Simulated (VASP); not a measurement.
Here is a VASP 6.6.1 calculation.

File INCAR:

```
SYSTEM = Ag
PREC = Accurate
ENCUT = 520
EDIFF = 1E-7
ISMEAR = 0
SIGMA = 0.15
LREAL = .False.
LASPH = .True.
NELM = 80
ALGO = Normal
ISIF = 2
LWAVE = .False.
LCHARG = .False.
GGA = PE
NBANDS = 12
```

Contents of KPOINTS:

```
Automatic mesh
0
Gamma
  20 20 20
  0 0 0
```

POSCAR

```
Ag
1.0
    0.0000000000      1.9818070000      1.9818070000
    1.9818070000      0.0000000000      1.9818070000
    1.9818070000      1.9818070000      0.0000000000
Ag
1
Direct
    0.0000000000      0.0000000000      0.0000000000
```

Potentials or basis: VASP PAW PBE potentials, release 64 (Ag).

The run is started by

```console
$ cat potpaw_PBE.64/Ag/POTCAR > POTCAR
$ mpirun -np 1 vasp_std > vasp.out
```

Task: Predict the band gap on the k mesh.

Result: Zero (an odd number of electrons rules out a gap without spin polarisation).

Task: Estimate the pressure.

Result: 18.2 GPa.

Caveat: the cell differs from its parent crystal (strain -0.030 along x and y, -0.030 along z); the cell stands under pressure.

Cost: the PBE single point behind this took 19 s on one MPI rank of Intel Xeon Platinum 8488C (Sapphire Rapids). The host was shared with other jobs, which can slow a run.
